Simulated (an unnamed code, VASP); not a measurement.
**WSeS: VASP beside the unnamed code**

File POSCAR:

```
WSeS
1.0
    3.2057221579      0.0000000000      0.0000000000
   -1.6028610789      2.7762368262      0.0000000000
    0.0000000000      0.0000000000     21.4000000000
S W Se
1 1 1
Direct
    0.6666666667      0.3333333333      0.3470220609
    0.3333333333      0.6666666667      0.4189962060
    0.6666666667      0.3333333333      0.4988124144
```

File INCAR.step1:

```
SYSTEM = WSeS
  PREC = Accurate
  ENCUT = 400
  EDIFF = 1E-5
  ISMEAR = 0
  SIGMA = 0.04
  LREAL = .False.
  LASPH = .True.
  NELM = 120
  ALGO = Normal
  ISIF = 2
  LWAVE = .True.
  LDIPOL = .True.
  IDIPOL = 3
  DIPOL = 0.5 0.5 0.422
  NBANDS = 20
  GGA = PE
  GGA_COMPAT = .False.
  NELMDL = -8
```

Contents of INCAR.step2:

```
SYSTEM = WSeS
  PREC = Accurate
  ENCUT = 400
  EDIFF = 1E-6
  ISMEAR = 0
  SIGMA = 0.04
  LREAL = .False.
  LASPH = .True.
  NELM = 120
  ALGO = Normal
  ISIF = 2
  LWAVE = .False.
  LCHARG = .True.
  LDIPOL = .True.
  IDIPOL = 3
  DIPOL = 0.5 0.5 0.422
  GGA = PE
  LHFCALC = .True.
  HFSCREEN = 0.2079
  PRECFOCK = Normal
  LELF = .True.
  LVHAR = .True.
  LVACPOTAV = .True.
  NBANDS = 20
  ISTART = 1
  GGA_COMPAT = .False.
```

The input KPOINTS:

```
regular mesh
0
Gamma
  6 6 1
  0 0 0
```

Input for the unnamed code:

```yaml
crystal:
  lattice:
    - [3.2057221579, 0.0, 0.0]
    - [-1.6028610789, 2.7762368262, 0.0]
    - [0.0, 0.0, 21.4]
  atoms:
    - { symbol: S, position: [0.6666666667, 0.3333333333, 0.3470220609] }
    - { symbol: W, position: [0.3333333333, 0.6666666667, 0.418996206] }
    - { symbol: Se, position: [0.6666666667, 0.3333333333, 0.4988124144] }
basis:
  ecutwfc: 420
kpoints:
  mp_grid: { grid: [6, 6, 1] }
hamiltonian:
  xc: hse06
  pseudopotentials: { kind: paw, paw: { folder: soft_1 } }
scf:
  occupations: { method: gaussian, width: 0.04 }
  n_extra_bands: 7
  max_iter: 160
output:
  eigenvalues: true
  write_density: true
  write_potential: true
  elf: true
  volumetric_format: npy
efield:
  axis: 3
  dipole_correction: true
```

Alike in both runs: task single point; functional HSE06; k mesh 6 × 6 × 1; occupations gaussian, width 0.04 eV; no spin polarisation.

```csv
,VASP,unnamed code
version,VASP 6.6.1,unnamed code
potentials or method,"VASP PAW PBE potentials, release 64 (S, W_sv, Se)","scalar-relativistic, plane waves, PAW"
plane-wave cutoff (eV),400,420
valence electrons in the cell,26,36
```

```tsv
	VASP	unnamed code	unnamed code less VASP
gap on the k mesh at the Fermi level (eV)	2.35	2.35	+0.007
least direct gap on the mesh (eV)	2.35	2.35	+0.007
```

VASP's potentials hold 26 valence electrons a cell and the unnamed code's 36, so a difference there can come from the potentials and not from the codes. The unnamed code's warnings: xc potential rough in thin density.

Neither program's run includes spin-orbit coupling.

Run times:

|  | VASP | unnamed code |
| --- | --- | --- |
| wall time | not given | 20 s |
| run on | 1 core | 2 threads |
| processor | virtual AMD Turin | Intel Xeon 6975P-C (Granite Rapids) |
| launch command | `mpirun -np 1 vasp_std > vasp.out` | `dft run input.yaml --threads 2 --pin off --max-ram 5120MiB --backend cpu --events-out ev --progress --plain --runs-dir out` |

Each time is that of a single run on a shared host, so it is rough. A run may also have computed things that aren't shown. The unnamed code was a development build.
